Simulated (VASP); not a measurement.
# Ga4SbAs3 (I-42m) in VASP: single point with r2SCAN

Aim: the single point of Ga4SbAs3 with r2SCAN.

Program: VASP 6.6.1. These are calculated values, not measurements. Logs are shortened: lines on timing, memory, paths and dates and some standing lists are left out, and cuts for length are marked.

**1. The cell of the first run**

It takes space group I-42m (No. 121, tetragonal). Conventional cell: a = 5.787 Å, b = 5.787 Å, c = 11.557 Å, α = 90.00°, β = 90.00°, γ = 90.00°. As (site symmetry -4) has 4 Ga at 2.48 Å within 3.3 Å. As (site symmetry -42m) has 4 Ga at 2.45 Å within 3.2 Å. Ga (site symmetry m) has 3 As at 2.45 to 2.48 Å and 1 Sb at 2.61 Å within 3.2 Å. Sb (site symmetry -42m) has 4 Ga at 2.61 Å within 3.4 Å.

**2. Single point, r2SCAN**

POSCAR

```
Ga4SbAs3
1.0
   -2.8936630749      2.8936630749      5.7782565068
    2.8936630749     -2.8936630749      5.7782565068
    2.8936630749      2.8936630749     -5.7782565068
As Ga Sb
3 4 1
Direct
    0.2500000000      0.7500000000      0.5000000000
    0.5000000000      0.5000000000      0.0000000000
    0.7500000000      0.2500000000      0.5000000000
    0.8672292215      0.3910728006      0.0000000000
    0.1327707785      0.1327707785      0.5238435790
    0.3910728006      0.8672292215      0.0000000000
    0.6089271994      0.6089271994      0.4761564210
    0.0000000000      0.0000000000      0.0000000000
```

INCAR.step1

```
SYSTEM = Ga4SbAs3
PREC = Accurate
ENCUT = 560
ISMEAR = -1
SIGMA = 0.02
LREAL = .False.
LASPH = .True.
NELM = 120
NBANDS = 66
GGA = PE
ALGO = Normal
EDIFF = 1E-5
LWAVE = .True.
LCHARG = .False.
GGA_COMPAT = .False.
```

INCAR.step2

```
SYSTEM = Ga4SbAs3
PREC = Accurate
ENCUT = 560
EDIFF = 1E-6
ISMEAR = -1
SIGMA = 0.02
LREAL = .False.
LASPH = .True.
NELM = 120
ALGO = Normal
ISIF = 2
LWAVE = .False.
LCHARG = .False.
METAGGA = R2SCAN
LMIXTAU = .True.
NBANDS = 66
ISTART = 1
GGA_COMPAT = .False.
```

KPOINTS

```
Automatic mesh
0
Gamma
  6 6 6
  0 0 0
```

Potentials or basis: VASP PAW PBE potentials, release 64 (As_d, Ga_d, Sb_d_GW).

The run is started by

```bash
> cat potpaw_PBE.64/As_d/POTCAR potpaw_PBE.64/Ga_d/POTCAR potpaw_PBE.64/Sb_d_GW/POTCAR > POTCAR
> cp INCAR.step1 INCAR
> mpirun -np 1 vasp_std > vasp.out
> cp INCAR.step2 INCAR
> mpirun -np 1 vasp_std > vasp.out
```

OUTCAR:

```text
SYSTEM = Ga4SbAs3
   PREC = Accurate
   ENCUT = 560
   EDIFF = 1E-6
   ISMEAR = -1
   LREAL = .False.
   LASPH = .True.
   NELM = 120
   ISIF = 2
   METAGGA = R2SCAN
   ISTART = 1

 ion  position               nearest neighbor table
   1  0.250  0.750  0.500-   7 2.48   4 2.48   6 2.48   5 2.48
   2  0.500  0.500  0.000-   5 2.45   4 2.45   6 2.45   7 2.45
   3  0.750  0.250  0.500-   7 2.48   6 2.48   4 2.48   5 2.48
   4  0.867  0.391  0.000-   2 2.45   1 2.48   3 2.48   8 2.61
   5  0.133  0.133  0.524-   2 2.45   1 2.48   3 2.48   8 2.61
   6  0.391  0.867  0.000-   2 2.45   3 2.48   1 2.48   8 2.61
   7  0.609  0.609  0.476-   2 2.45   1 2.48   3 2.48   8 2.61
   8  0.000  0.000  0.000-   5 2.61   7 2.61   6 2.61   4 2.61

  LATTYP: Found a body centered tetragonal cell.
 ALAT       =     5.7873261498
 C/A-ratio  =     1.9968656880

  Lattice vectors:

 A1 = (  -2.8936630749,   2.8936630749,   5.7782565068)
 A2 = (   2.8936630749,  -2.8936630749,   5.7782565068)
 A3 = (   2.8936630749,   2.8936630749,  -5.7782565068)

Analysis of symmetry for initial positions (statically):
=====================================================================
 Subroutine PRICEL returns:
 Original cell was already a primitive cell.

 Routine SETGRP: Setting up the symmetry group for a
 body centered tetragonal supercell.

 Subroutine GETGRP returns: Found  8 space group operations
 (whereof  8 operations were pure point group operations)
 out of a pool of 16 trial point group operations.

The static configuration has the point symmetry D_2d.

Analysis of symmetry for dynamics (positions and initial velocities):
=====================================================================
 Subroutine PRICEL returns:
 Original cell was already a primitive cell.

 Routine SETGRP: Setting up the symmetry group for a
 body centered tetragonal supercell.

 Subroutine GETGRP returns: Found  8 space group operations
 (whereof  8 operations were pure point group operations)
 out of a pool of 16 trial point group operations.

The dynamic configuration has the point symmetry D_2d.

 Subroutine INISYM returns: Found  8 space group operations
 (whereof  8 operations are pure point group operations),
 and found     1 'primitive' translations

----------------------------------------------------------------------------------------

                                     Primitive cell

  volume of cell :     193.5320

  direct lattice vectors                    reciprocal lattice vectors
    -2.893663075  2.893663075  5.778256507     0.000000000  0.172791368  0.086531292
     2.893663075 -2.893663075  5.778256507     0.172791368  0.000000000  0.086531292
     2.893663075  2.893663075 -5.778256507     0.172791368  0.172791368  0.000000000

  length of vectors
     7.080594625  7.080594625  7.080594625     0.193247306  0.193247306  0.244363895

  position of ions in fractional coordinates (direct lattice)
     0.250000000  0.750000000  0.500000000
     0.500000000  0.500000000  0.000000000
     0.750000000  0.250000000  0.500000000
     0.867229221  0.391072801  0.000000000
     0.132770779  0.132770779  0.523843579
     0.391072801  0.867229221  0.000000000
     0.608927199  0.608927199  0.476156421
     0.000000000  0.000000000  0.000000000

  ion indices of the primitive-cell ions
   primitive index   ion index
                 1           1
                 2           2
                 3           3
                 4           4
                 5           5
                 6           6
                 7           7
                 8           8

----------------------------------------------------------------------------------------

 KPOINTS: Automatic mesh

Automatic generation of k-mesh.
 Grid dimensions read from file:
 generate k-points for:    6    6    6

 Generating k-lattice:

  Cartesian coordinates                     Fractional coordinates (reciprocal lattice)
     0.000000000  0.028798561  0.014421882     0.166666667  0.000000000 -0.000000000
     0.028798561  0.000000000  0.014421882     0.000000000  0.166666667 -0.000000000
     0.028798561  0.028798561  0.000000000     0.000000000  0.000000000  0.166666667

  Length of vectors
     0.032207884  0.032207884  0.040727316

  Shift w.r.t. Gamma in fractional coordinates (k-lattice)
     0.000000000  0.000000000  0.000000000

 Subroutine IBZKPT returns following result:
 ===========================================

 Found     30 irreducible k-points:

 Following reciprocal coordinates:
            Coordinates               Weight
  0.000000  0.000000  0.000000      1.000000
  0.166667  0.000000 -0.000000      8.000000
  0.333333  0.000000 -0.000000      8.000000
  0.500000  0.000000 -0.000000      4.000000
  0.166667  0.166667  0.000000      8.000000
  0.333333  0.166667  0.000000     16.000000
[... 16 lines left out ...]
 -0.333333 -0.333333  0.166667      8.000000
 -0.166667 -0.333333  0.166667      8.000000
 [... further k-points ...]
   k-points           NKPTS =     30   k-points in BZ     NKDIM =     30   number of bands    NBANDS=     66
   number of dos      NEDOS =    301   number of ions     NIONS =      8
   total plane-waves  NPLWV = 175616
   dimension x,y,z NGX =    56 NGY =   56 NGZ =   56
   dimension x,y,z NGXF=   112 NGYF=  112 NGZF=  112
   ions per type =               3   4   1
   NGX,Y,Z   is equivalent  to a cutoff of  13.15, 13.15, 13.15 a.u.
   NGXF,Y,Z  is equivalent  to a cutoff of  26.30, 26.30, 26.30 a.u.
 SYSTEM =  Ga4SbAs3
   PREC   = accura    normal or accurate (medium, high low for compatibility)
   ISTART =      1    job   : 0-new  1-cont  2-samecut
   ICHARG =      0    charge: 1-file 2-atom 10-const
   ISPIN  =      1    spin polarized calculation?
   LNONCOLLINEAR =      F non collinear calculations
   LSORBIT =      F    spin-orbit coupling
   LASPH  =      T    aspherical Exc in radial PAW
   ENCUT  =  560.0 eV  41.16 Ry    6.42 a.u.  13.66 13.66 13.66*2*pi/ulx,y,z
   NELM   =    120;   NELMIN=  2; NELMDL=  0     # of ELM steps
   EDIFF  = 0.1E-05   stopping-criterion for ELM
   LREAL  =      F    real-space projection
   EDIFFG = 0.1E-04   stopping-criterion for IOM
   NSW    =      0    number of steps for IOM
   IBRION =     -1    ionic relax: 0-MD 1-quasi-New 2-CG
   NFREE  =      0    steps in history (QN), initial steepest desc. (CG)
   ISIF   =      2    stress and relaxation
   ISYM   =      2    0-nonsym 1-usesym 2-fastsym
   POTIM  = 0.5000    time-step for ionic-motion
   TEBEG  =    0.0;   TEEND  =   0.0 temperature during run
   PSTRESS=    0.0 pullay stress
   NELECT =     112.0000    total number of electrons
   NUPDOWN=      -1.0000    fix difference up-down
   EMIN   =  10.00;   EMAX   =-10.00  energy-range for DOS
   EFERMI =   0.00;   METHOD = LEGACY
   ISMEAR =    -1;   SIGMA  =   0.02  broadening in eV -4-tet -1-fermi 0-gaus
   EFERMI_NEDOS =   21; number of points for ismear=-14 and -15
   IALGO  =     38    algorithm
   IMIX   =      4    mixing-type and parameters
     AMIX     =   0.40;   BMIX     =  1.00
     AMIX_MAG =   1.60;   BMIX_MAG =  1.00
  volume/ion in A,a.u.               =      24.19       163.25
  Fermi-wavevector in a.u.,A,eV,Ry     =   1.364258  2.578074 25.323172  1.861201
  Thomas-Fermi vector in A             =   2.490590
   LORBIT       =      0    0 simple, 1 ext, 2 COOP (PROOUT), +10 PAW based schemes
   METAGGA = R2SCAN    functional components
   LHFCALC =     F    Hartree Fock is set to
   AEXX    =    0.0000 exact exchange contribution
   IVDW    =     0    specifies the selected vdW correction
   LEPSILON=     F    determine dielectric tensor
   LRPA    =     F    only Hartree local field effects (RPA)
 non-spin polarized calculation
  energy-cutoff  :      560.00
  volume of cell :      193.53
 maximum number of plane-waves:      5841
 NGX is ok and might be reduce to    56
   NGX = 27   NGY = 27   NGZ = 27

 number of electron     112.0000020 magnetization

 Free energy of the ion-electron system (eV)
  ---------------------------------------------------
  ext. energy  EPLUGINS =         0.00000000
  ---------------------------------------------------
  free energy    TOTEN  =      -118.73730501 eV

  energy without entropy =     -118.73730501  energy(sigma->0) =     -118.73730501

 E-fermi :   3.4014     XC(G=0): -10.5696

 val. band max:        3.0846052131   @ k =   0.0000   0.0000   0.0000
 cond. band min:       3.6988382601   @ k =   0.0000   0.0000   0.0000
 fundamental gap:      0.6142330470
 Fermi energy:         3.4014489110

 k-point     1 :       0.0000    0.0000    0.0000
  band No.  band energies     occupation
      1     -32.9728      2.00000
      2     -32.9709      2.00000
      3     -32.9674      2.00000
      4     -32.9674      2.00000
      5     -32.9670      2.00000
      6     -32.9670      2.00000
[... 58 lines left out ...]
     65       7.9265      0.00000
     66       8.1538      0.00000

 k-point     2 :       0.1667    0.0000   -0.0000
  band No.  band energies     occupation
      1     -32.9727      2.00000
      2     -32.9710      2.00000
      3     -32.9674      2.00000
      4     -32.9674      2.00000
      5     -32.9670      2.00000
      6     -32.9670      2.00000
[... 58 lines left out ...]
     65       7.6163      0.00000
     66       8.3985      0.00000

 k-point     3 :       0.3333    0.0000   -0.0000
  band No.  band energies     occupation
      1     -32.9723      2.00000
      2     -32.9714      2.00000
      3     -32.9673      2.00000
      4     -32.9673      2.00000
      5     -32.9671      2.00000
      6     -32.9671      2.00000
[... 1438 lines left out ...]
     65       8.2074      0.00000
     66       8.8396      0.00000

 k-point    24 :      -0.1667   -0.3333    0.1667
  band No.  band energies     occupation
      1     -32.9727      2.00000
      2     -32.9710      2.00000
      3     -32.9674      2.00000
      4     -32.9674      2.00000
      5     -32.9670      2.00000
      6     -32.9670      2.00000
[... 58 lines left out ...]
     65       7.5574      0.00000
     66       8.2664      0.00000

 [... further k-points ...]
[... 5 lines left out ...]
  --------------------------------------------------------------------------------------
  -------------------------------------------------------------------------------------
  Total        0.0350589      0.0350589      0.0310909      0.0000000      0.0000000      0.0000000
  in kB        0.2902392      0.2902392      0.2573895      0.0000000      0.0000000      0.0000000
  external PRESSURE =       0.2792893 kB  Pullay stress =       0.0000000 kB

 VOLUME and BASIS-vectors are now :
 -----------------------------------------------------------------------------
  energy-cutoff  :      560.00
  volume of cell :      193.53
      direct lattice vectors                 reciprocal lattice vectors
    -2.893663075  2.893663075  5.778256507     0.000000000  0.172791368  0.086531292
     2.893663075 -2.893663075  5.778256507     0.172791368  0.000000000  0.086531292
     2.893663075  2.893663075 -5.778256507     0.172791368  0.172791368  0.000000000

 POSITION                                       TOTAL-FORCE (eV/Angst)
 -----------------------------------------------------------------------------------
      2.89366      0.00000      2.88913        -0.000000     -0.000000      0.000000
      0.00000      0.00000      5.77826        -0.000000     -0.000000      0.000000
      0.00000      2.89366      2.88913        -0.000000     -0.000000      0.000000
     -1.37784      1.37784      7.27079         0.001656     -0.001656      0.006602
      1.51583      1.51583     -1.49254         0.001656      0.001656     -0.006602
      1.37784     -1.37784      7.27079        -0.001656      0.001656      0.006602
      1.37784      1.37784      4.28572        -0.001656     -0.001656     -0.006602
      0.00000      0.00000      0.00000        -0.000000     -0.000000      0.000000
 -----------------------------------------------------------------------------------
    total drift:                                0.000005      0.000005      0.000011

  FREE ENERGIE OF THE ION-ELECTRON SYSTEM (eV)
  ---------------------------------------------------
  free  energy   TOTEN  =      -118.7373050123 eV

  energy  without entropy=     -118.7373050102  energy(sigma->0) =     -118.73730501
```

Wall time 21 min (1 thread of Intel Xeon 6975P-C (Granite Rapids), shared host); peak memory 0.72 GiB.

What came out:

* Free energy: -118.7373 eV
* Pressure: 0.0 GPa
* Largest force: 0.007 eV/Å
* Band gap on the k mesh: 0.61 eV

Forces in eV/Å, atoms in the order of the input:
```
As   0.000  0.000  0.000
As   0.000  0.000  0.000
As   0.000  0.000  0.000
Ga   0.002 -0.002  0.007
Ga   0.002  0.002 -0.007
Ga  -0.002  0.002  0.007
Ga  -0.002 -0.002 -0.007
Sb   0.000  0.000  0.000
```

Levels at points of the mesh, in eV from the valence-band top:
| k point | band 52 | band 53 | band 54 | band 55 | band 56 | band 57 | band 58 | band 59 | band 60 | band 61 |
| --- | --- | --- | --- | --- | --- | --- | --- | --- | --- | --- |
| (0.00, 0.00, 0.00) | -2.73 | -2.73 | -0.01 | 0.00 | 0.00 | 0.61 | 1.67 | 1.79 | 3.74 | 3.74 |
| (0.50, 0.00, 0.00) | -2.51 | -2.37 | -2.14 | -1.51 | -1.13 | 3.03 | 3.07 | 3.19 | 3.50 | 3.52 |
| (0.50, 0.50, 0.00) | -1.46 | -1.38 | -1.16 | -0.92 | -0.84 | 0.88 | 1.34 | 2.55 | 3.10 | 4.64 |
| (0.50, 0.50, 0.50) | -2.58 | -1.98 | -1.98 | -1.45 | -1.45 | 1.56 | 1.71 | 1.71 | 1.74 | 1.96 |

Caveat: semilocal functionals underestimate gaps, and a narrow one can read as zero; the PAW data sets were made with another functional, which shifts forces and pressure a little; spin-orbit coupling is left out, which moves the levels of the heavy elements. A k mesh can miss the band edges.
